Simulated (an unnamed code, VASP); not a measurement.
# One calculation of BN, two programs

File INCAR:

```
SYSTEM = BN
PREC = Accurate
ENCUT = 520
EDIFF = 1E-6
ISMEAR = 0
SIGMA = 0.05
LREAL = .FALSE.
LASPH = .TRUE.
NELM = 80
ALGO = Normal
ISIF = 2
LWAVE = .FALSE.
LCHARG = .FALSE.
GGA = CA
NBANDS = 16
```

Contents of KPOINTS:

```
regular mesh
0
G
  12 12 4
  0 0 0
```

The input POSCAR:

```
BN
1.0
    2.4232274784      0.0000000000      0.0000000000
   -1.2116137392      2.0985765554      0.0000000000
    0.0000000000      0.0000000000      6.0275360297
B N
2 2
Direct
    0.3333333333      0.6666666667      0.2500000000
    0.6666666667      0.3333333333      0.7500000000
    0.3333333333      0.6666666667      0.7500000000
    0.6666666667      0.3333333333      0.2500000000
```

Input for the unnamed code:

```yaml
crystal:
  lattice:
    - [2.4232274784, 0.0, 0.0]
    - [-1.2116137392, 2.0985765554, 0.0]
    - [0.0, 0.0, 6.0275360297]
  atoms:
    - { symbol: B, position: [0.3333333333, 0.6666666667, 0.25] }
    - { symbol: B, position: [0.6666666667, 0.3333333333, 0.75] }
    - { symbol: "N", position: [0.3333333333, 0.6666666667, 0.75] }
    - { symbol: "N", position: [0.6666666667, 0.3333333333, 0.25] }
basis:
  ecutwfc: 520.0
kpoints:
  mp_grid: { grid: [12, 12, 4] }
hamiltonian:
  xc: lda
  pseudopotentials: { kind: paw, paw: { folder: soft_1 } }
scf:
  occupations: { method: gaussian, width: 0.05 }
output:
  forces: true
  stress: true
  eigenvalues: true
```

Alike in both runs: task single point; functional LDA; k mesh 12 × 12 × 4; occupations gaussian, width 0.05 eV; no spin polarisation.

```csv
,VASP,unnamed code
version,VASP 6.6.1,unnamed code
potentials or method,"VASP PAW LDA potentials, release 64 (B, N), cutoff 520 eV","scalar-relativistic, plane waves, PAW"
valence electrons in the cell,16,16
```

The unnamed code gave:

* gap on the k mesh at the Fermi level (eV): 4.03
* least direct gap on the mesh (eV): 4.41
* pressure (GPa): 25.7
* traceless stress, the component that is largest in VASP (GPa): -21.98

Q: Estimate VASP's values.

A: gap on the k mesh at the Fermi level (eV): 4.02; least direct gap on the mesh (eV): 4.40; pressure (GPa): 26.4; traceless stress, the component that is largest in VASP (GPa): -22.90.

LDA's correlation is that of Perdew and Zunger in VASP and of Perdew and Wang (1992) in the unnamed code.

Time and hardware:

- unnamed code: 1.1 s of wall time on 1 thread of an Intel Xeon 6975P-C (Granite Rapids), started by `dft run input.yaml --threads 1 --pin off --max-ram 2048MiB --backend cpu --events-out ev --progress --plain --runs-dir out`.

Each time is that of a single run on a shared host, so it is rough. A run may also have computed things that aren't shown. The unnamed code was a development build.
